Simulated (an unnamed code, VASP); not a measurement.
**ZrO2 in VASP and in the unnamed code**

```
Zr O
1.0
     0.00000    2.54507    2.54507
     2.54507    0.00000    2.54507
     2.54507    2.54507    0.00000
Zr O
1 2
Direct
  0.00000 0.00000 0.00000
  0.75000 0.75000 0.75000
  0.25000 0.25000 0.25000
```

Alike in both runs: functional r2SCAN; k mesh 8 × 8 × 8; no spin polarisation.

|  | VASP | unnamed code |
| --- | --- | --- |
| version | VASP 6.6.1 | unnamed code |
| potentials or method | VASP PAW PBE potentials, release 64 (Zr_sv, O) | unnamed-code PAW |
| plane-wave cutoff (eV) | 660 | 500 |
| occupations | gaussian, width 0.01 eV | fixed |
| valence electrons in the cell | 24 | 24 |
| task | single point | band structure |

```csv
,VASP,unnamed code,unnamed code less VASP
gap on the k mesh at the Fermi level (eV),3.87,3.89,+0.013
least direct gap on the mesh (eV),4.27,4.29,+0.012
pressure (GPa),-0.1,-0.1,-0.01
```

VASP's potentials were made for PBE, not for r2SCAN.

Time and hardware:

|  | VASP | unnamed code |
| --- | --- | --- |
| wall time | not given | 1.4 s |
| run on | 1 core | 2 threads |
| processor | AMD EPYC 7R43 (Zen 3) | AMD EPYC 7R13 (Zen 3) |
| launch command | `mpirun -np 1 vasp_std > vasp.out` | `dft run input.yaml --threads 2 --pin off --max-ram 20275MiB --backend cpu --events-out ev --progress --plain --runs-dir out` |

Each time is that of a single run on a host shared with other jobs, which can slow it. A run may also have computed things that aren't shown. The unnamed code was a development build.
